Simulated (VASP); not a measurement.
# BeCr (P6_3mc) in VASP: single point with PBE

Aim: the single point of BeCr with PBE.

Everything below comes from runs of VASP 6.6.1. Logs are shortened: lines on timing, memory, paths and dates and some standing lists are left out, and cuts for length are marked.

## (1) The cell of the first run

The structure is hexagonal, space group P6_3mc (No. 186). The conventional cell has a = 2.989 Å, b = 2.989 Å, c = 4.855 Å, α = 90.00°, β = 90.00°, γ = 120.00°. Be (site symmetry 3m) has 4 Cr at 1.83 Å within 2.4 Å. Cr (site symmetry 3m) has 4 Be at 1.83 Å within 2.4 Å.

## (2) Single point, PBE

The input, INCAR:

```
SYSTEM = BeCr
PREC = Accurate ; ENCUT = 600
EDIFF = 1E-6 ; ISMEAR = -1
SIGMA = 0.0442 ; LREAL = .FALSE.
LASPH = .TRUE. ; NELM = 120
ALGO = Normal ; ISIF = 2
LWAVE = .FALSE. ; LCHARG = .TRUE.
GGA = PE ; LELF = .TRUE.
LVHAR = .TRUE. ; NBANDS = 22
GGA_COMPAT = .FALSE.
```

The input, KPOINTS:

```
Automatic mesh
0
G
  13 13 7
  0 0 0
```

The input, POSCAR:

```
BeCr
1.0
    2.9894450000      0.0000000000      0.0000000000
   -1.4947230000      2.5889370000      0.0000000000
    0.0000000000      0.0000000000      4.8546160000
Be Cr
2 2
Direct
    0.3333300000      0.6666700000      0.0000000000
    0.6666600000      0.3333300000      0.5000000000
    0.3333300000      0.6666700000      0.3775000000
    0.6666600000      0.3333300000      0.8775000000
```

Potentials or basis: VASP PAW PBE potentials, release 64 (Be, Cr_pv).

On the command line:

```bash
$ cat potpaw_PBE.64/Be/POTCAR potpaw_PBE.64/Cr_pv/POTCAR > POTCAR
$ mpirun -np 1 vasp_std > vasp.out
```

OUTCAR:

```text
SYSTEM = BeCr
   PREC = Accurate
   ENCUT = 600
   EDIFF = 1E-6
   ISMEAR = -1
   LREAL = .FALSE.
   LASPH = .TRUE.
   NELM = 120
   ISIF = 2
   GGA = PE

 ion  position               nearest neighbor table
   1  0.333  0.667  0.000-   4 1.83   4 1.83   4 1.83   3 1.83
   2  0.667  0.333  0.500-   3 1.83   3 1.83   3 1.83   4 1.83
   3  0.333  0.667  0.377-   2 1.83   2 1.83   2 1.83   1 1.83   4 2.98   4 2.98   4 2.98   4 2.98
                             4 2.98   4 2.98
   4  0.667  0.333  0.877-   1 1.83   1 1.83   1 1.83   2 1.83   3 2.98   3 2.98   3 2.98   3 2.98
                             3 2.98   3 2.98

  LATTYP: Found a hexagonal cell.
 ALAT       =     2.9894450000
 C/A-ratio  =     1.6239188211

  Lattice vectors:

 A1 = (   2.9894450000,   0.0000000000,   0.0000000000)
 A2 = (  -1.4947230000,   2.5889370000,   0.0000000000)
 A3 = (   0.0000000000,   0.0000000000,   4.8546160000)

Analysis of symmetry for initial positions (statically):
=====================================================================
 Subroutine PRICEL returns:
 Original cell was already a primitive cell.

 Routine SETGRP: Setting up the symmetry group for a
 hexagonal supercell.

 Subroutine GETGRP returns: Found  4 space group operations
 (whereof  1 operations were pure point group operations)
 out of a pool of 24 trial point group operations.

The static configuration has the point symmetry C_1 .
 The point group associated with its full space group is C_2v.

Analysis of symmetry for dynamics (positions and initial velocities):
=====================================================================
 Subroutine PRICEL returns:
 Original cell was already a primitive cell.

 Routine SETGRP: Setting up the symmetry group for a
 hexagonal supercell.

 Subroutine GETGRP returns: Found  4 space group operations
 (whereof  1 operations were pure point group operations)
 out of a pool of 24 trial point group operations.

The dynamic configuration has the point symmetry C_1 .
 The point group associated with its full space group is C_2v.

 Subroutine INISYM returns: Found  4 space group operations
 (whereof  1 operations are pure point group operations),
 and found     1 'primitive' translations

----------------------------------------------------------------------------------------

                                     Primitive cell

  volume of cell :      37.5722

  direct lattice vectors                    reciprocal lattice vectors
     2.989445000  0.000000000  0.000000000     0.334510252  0.193129523  0.000000000
    -1.494723000  2.588937000  0.000000000     0.000000000  0.386258916  0.000000000
     0.000000000  0.000000000  4.854616000     0.000000000  0.000000000  0.205989516

  length of vectors
     2.989445000  2.989446711  4.854616000     0.386259137  0.386258916  0.205989516

  position of ions in fractional coordinates (direct lattice)
     0.333330000  0.666670000  0.000000000
     0.666660000  0.333330000  0.500000000
     0.333330000  0.666670000  0.377500000
     0.666660000  0.333330000  0.877500000

  ion indices of the primitive-cell ions
   primitive index   ion index
                 1           1
                 2           2
                 3           3
                 4           4

----------------------------------------------------------------------------------------

 KPOINTS: Automatic mesh

Automatic generation of k-mesh.
 Grid dimensions read from file:
 generate k-points for:   13   13    7

 Generating k-lattice:

  Cartesian coordinates                     Fractional coordinates (reciprocal lattice)
     0.025731558  0.014856117  0.000000000     0.076923077  0.000000000  0.000000000
     0.000000000  0.029712224  0.000000000     0.000000000  0.076923077  0.000000000
     0.000000000  0.000000000  0.029427074     0.000000000  0.000000000  0.142857143

  Length of vectors
     0.029712241  0.029712224  0.029427074

  Shift w.r.t. Gamma in fractional coordinates (k-lattice)
     0.000000000  0.000000000  0.000000000

 Subroutine IBZKPT returns following result:
 ===========================================

 Found    196 irreducible k-points:

 Following reciprocal coordinates:
            Coordinates               Weight
  0.000000  0.000000  0.000000      1.000000
  0.076923 -0.000000  0.000000      4.000000
  0.000000  0.076923  0.000000      2.000000
  0.153846  0.000000  0.000000      4.000000
  0.000000  0.153846  0.000000      2.000000
  0.230769 -0.000000  0.000000      4.000000
[... 16 lines left out ...]
 -0.076923  0.384615  0.000000      4.000000
 -0.384615  0.307692  0.000000      4.000000
 [... further k-points ...]
   k-points           NKPTS =    196   k-points in BZ     NKDIM =    196   number of bands    NBANDS=     22
   number of dos      NEDOS =    301   number of ions     NIONS =      4
   total plane-waves  NPLWV =  23040
   dimension x,y,z NGX =    24 NGY =   24 NGZ =   40
   dimension x,y,z NGXF=    48 NGYF=   48 NGZF=   80
   ions per type =               2   2
   NGX,Y,Z   is equivalent  to a cutoff of  13.35, 13.35, 13.70 a.u.
   NGXF,Y,Z  is equivalent  to a cutoff of  26.69, 26.69, 27.40 a.u.
 SYSTEM =  BeCr
   PREC   = accura    normal or accurate (medium, high low for compatibility)
   ISTART =      0    job   : 0-new  1-cont  2-samecut
   ICHARG =      2    charge: 1-file 2-atom 10-const
   ISPIN  =      1    spin polarized calculation?
   LNONCOLLINEAR =      F non collinear calculations
   LSORBIT =      F    spin-orbit coupling
   LASPH  =      T    aspherical Exc in radial PAW
   ENCUT  =  600.0 eV  44.10 Ry    6.64 a.u.   5.97  5.97  9.70*2*pi/ulx,y,z
   NELM   =    120;   NELMIN=  2; NELMDL= -5     # of ELM steps
   EDIFF  = 0.1E-05   stopping-criterion for ELM
   LREAL  =      F    real-space projection
   EDIFFG = 0.1E-04   stopping-criterion for IOM
   NSW    =      0    number of steps for IOM
   IBRION =     -1    ionic relax: 0-MD 1-quasi-New 2-CG
   NFREE  =      0    steps in history (QN), initial steepest desc. (CG)
   ISIF   =      2    stress and relaxation
   ISYM   =      2    0-nonsym 1-usesym 2-fastsym
   POTIM  = 0.5000    time-step for ionic-motion
   TEBEG  =    0.0;   TEEND  =   0.0 temperature during run
   PSTRESS=    0.0 pullay stress
   NELECT =      28.0000    total number of electrons
   NUPDOWN=      -1.0000    fix difference up-down
   EMIN   =  10.00;   EMAX   =-10.00  energy-range for DOS
   EFERMI =   0.00;   METHOD = LEGACY
   ISMEAR =    -1;   SIGMA  =   0.04  broadening in eV -4-tet -1-fermi 0-gaus
   EFERMI_NEDOS =   21; number of points for ismear=-14 and -15
   IALGO  =     38    algorithm
   IMIX   =      4    mixing-type and parameters
     AMIX     =   0.40;   BMIX     =  1.00
     AMIX_MAG =   1.60;   BMIX_MAG =  1.00
  volume/ion in A,a.u.               =       9.39        63.39
  Fermi-wavevector in a.u.,A,eV,Ry     =   1.484244  2.804814 29.973352  2.202979
  Thomas-Fermi vector in A             =   2.597805
   LORBIT       =      0    0 simple, 1 ext, 2 COOP (PROOUT), +10 PAW based schemes
   GGA     = PE    functional components
   LHFCALC =     F    Hartree Fock is set to
   AEXX    =    0.0000 exact exchange contribution
   IVDW    =     0    specifies the selected vdW correction
   LEPSILON=     F    determine dielectric tensor
   LRPA    =     F    only Hartree local field effects (RPA)
 non-spin polarized calculation
  energy-cutoff  :      600.00
  volume of cell :       37.57
 maximum number of plane-waves:      1281
   NGX = 11   NGY = 11   NGZ = 19

 number of electron      27.9999993 magnetization

 Free energy of the ion-electron system (eV)
  ---------------------------------------------------
  ext. energy  EPLUGINS =         0.00000000
  ---------------------------------------------------
  free energy    TOTEN  =       -16.17784449 eV

  energy without entropy =      -16.16202853  energy(sigma->0) =      -16.16993651

 E-fermi :   8.5489     XC(G=0): -12.3773

 val. band max:        8.5458606594   @ k =   0.0000   0.0000   0.0000
 cond. band min:       8.5500865645   @ k =   0.2308  -0.0000   0.0000
 fundamental gap:      0.0042259051
 Fermi energy:         8.5488936841

 k-point     1 :       0.0000    0.0000    0.0000
  band No.  band energies     occupation
      1     -33.9857      2.00000
      2     -33.8454      2.00000
      3     -33.8454      2.00000
      4     -33.8081      2.00000
      5     -33.8081      2.00000
      6     -33.7720      2.00000
[... 14 lines left out ...]
     21      16.9330      0.00000
     22      19.0742      0.00000

 k-point     2 :       0.0769   -0.0000    0.0000
  band No.  band energies     occupation
      1     -33.9822      2.00000
      2     -33.8537      2.00000
      3     -33.8487      2.00000
      4     -33.8170      2.00000
      5     -33.8100      2.00000
      6     -33.7739      2.00000
[... 14 lines left out ...]
     21      16.9330      0.00000
     22      18.5167      0.00000

 k-point     3 :       0.0000    0.0769    0.0000
  band No.  band energies     occupation
      1     -33.9822      2.00000
      2     -33.8537      2.00000
      3     -33.8487      2.00000
      4     -33.8170      2.00000
      5     -33.8100      2.00000
      6     -33.7739      2.00000
[... 14 lines left out ...]
     21      16.9362      0.00000
     22      18.5166      0.00000

 k-point     4 :       0.1538    0.0000    0.0000
  band No.  band energies     occupation
      1     -33.9720      2.00000
      2     -33.8768      2.00000
      3     -33.8577      2.00000
      4     -33.8416      2.00000
      5     -33.8153      2.00000
      6     -33.7796      2.00000
[... 14 lines left out ...]
     21      16.9484      0.00000
     22      17.1379      0.00000

 k-point     5 :       0.0000    0.1538    0.0000
  band No.  band energies     occupation
      1     -33.9720      2.00000
      2     -33.8768      2.00000
      3     -33.8577      2.00000
      4     -33.8416      2.00000
      5     -33.8153      2.00000
      6     -33.7796      2.00000
[... 14 lines left out ...]
     21      17.1370      0.00000
     22      17.2683      0.00000

 k-point     6 :       0.2308   -0.0000    0.0000
  band No.  band energies     occupation
      1     -33.9572      2.00000
      2     -33.9088      2.00000
      3     -33.8759      2.00000
      4     -33.8701      2.00000
      5     -33.8230      2.00000
      6     -33.7890      2.00000
[... 14 lines left out ...]
     21      16.5044      0.00000
     22      16.9329      0.00000

 k-point     7 :       0.0000    0.2308    0.0000
  band No.  band energies     occupation
      1     -33.9572      2.00000
      2     -33.9088      2.00000
      3     -33.8759      2.00000
      4     -33.8701      2.00000
      5     -33.8230      2.00000
      6     -33.7890      2.00000
[... 324 lines left out ...]
      6     -33.7963      2.00000
[... 14 lines left out ...]
     21      15.5073      0.00000
     22      16.9328      0.00000

 k-point    21 :      -0.3077    0.2308    0.0000
  band No.  band energies     occupation
      1     -33.9487      2.00000
      2     -33.9237      2.00000
      3     -33.9028      2.00000
      4     -33.8737      2.00000
      5     -33.8319      2.00000
      6     -33.7963      2.00000
[... 14 lines left out ...]
     21      15.5073      0.00000
     22      16.9327      0.00000

 k-point    22 :       0.3077    0.0769    0.0000
  band No.  band energies     occupation
      1     -33.9645      2.00000
      2     -33.9308      2.00000
      3     -33.9197      2.00000
      4     -33.8898      2.00000
      5     -33.8405      2.00000
      6     -33.8100      2.00000
[... 14 lines left out ...]
     21      14.3567      0.00000
     22      16.9033      0.00000

 k-point    23 :      -0.0769    0.3846    0.0000
  band No.  band energies     occupation
      1     -33.9645      2.00000
      2     -33.9308      2.00000
      3     -33.9197      2.00000
      4     -33.8898      2.00000
      5     -33.8405      2.00000
      6     -33.8100      2.00000
[... 14 lines left out ...]
     21      14.3567      0.00000
     22      16.9052      0.00000

 k-point    24 :      -0.3846    0.3077    0.0000
  band No.  band energies     occupation
      1     -33.9645      2.00000
      2     -33.9308      2.00000
      3     -33.9197      2.00000
      4     -33.8898      2.00000
      5     -33.8405      2.00000
      6     -33.8100      2.00000
[... 14 lines left out ...]
     21      14.3567      0.00000
     22      16.9048      0.00000

 [... further k-points ...]

------------------------ aborting loop because EDIFF is reached ----------------------------------------

  FORCE on cell =-STRESS in cart. coord.  units (eV):
  Direction    XX          YY          ZZ          XY          YZ          ZX
  --------------------------------------------------------------------------------------
  -------------------------------------------------------------------------------------
  Total       16.7757266     16.7774059     13.4193334     -0.0000032      0.0000000      0.0000000
  in kB      715.3605564    715.4321638    572.2352295     -0.0001382      0.0000000      0.0000000
  external PRESSURE =     667.6759833 kB  Pullay stress =       0.0000000 kB

 VOLUME and BASIS-vectors are now :
 -----------------------------------------------------------------------------
  energy-cutoff  :      600.00
  volume of cell :       37.57
      direct lattice vectors                 reciprocal lattice vectors
     2.989445000  0.000000000  0.000000000     0.334510252  0.193129523  0.000000000
    -1.494723000  2.588937000  0.000000000     0.000000000  0.386258916  0.000000000
     0.000000000  0.000000000  4.854616000     0.000000000  0.000000000  0.205989516

 POSITION                                       TOTAL-FORCE (eV/Angst)
 -----------------------------------------------------------------------------------
     -0.00002      1.72597      0.00000         0.000000     -0.000321     -0.544176
      1.49471      0.86297      2.42731        -0.000000      0.000321     -0.544176
     -0.00002      1.72597      1.83262         0.000000     -0.000346      0.544176
      1.49471      0.86297      4.25993        -0.000000      0.000346      0.544176
 -----------------------------------------------------------------------------------
    total drift:                                0.000000      0.000000      0.000843

  FREE ENERGIE OF THE ION-ELECTRON SYSTEM (eV)
  ---------------------------------------------------
  free  energy   TOTEN  =       -16.1778444872 eV

  energy  without entropy=      -16.1620285278  energy(sigma->0) =      -16.16993651
```

Run time: 3.9 min. Hardware: 1 thread of Intel Xeon 8481C, shared host; peak memory 0.29 GiB.

Results:

| Property | Result |
| --- | --- |
| Free energy | -16.1778 eV |
| Pressure | 66.8 GPa |
| Largest force | 0.544 eV/Å |
| Band gap on the k mesh | zero (bands 14 and 15 overlap by 1.26 eV) |

Forces on the atoms (eV/Å):
```
Be   0.000  0.000 -0.544
Be   0.000  0.000 -0.544
Cr   0.000  0.000  0.544
Cr   0.000  0.000  0.544
```

Caveat: the stress differs along the axes, from 57 to 72 GPa; the run has no spin polarisation.
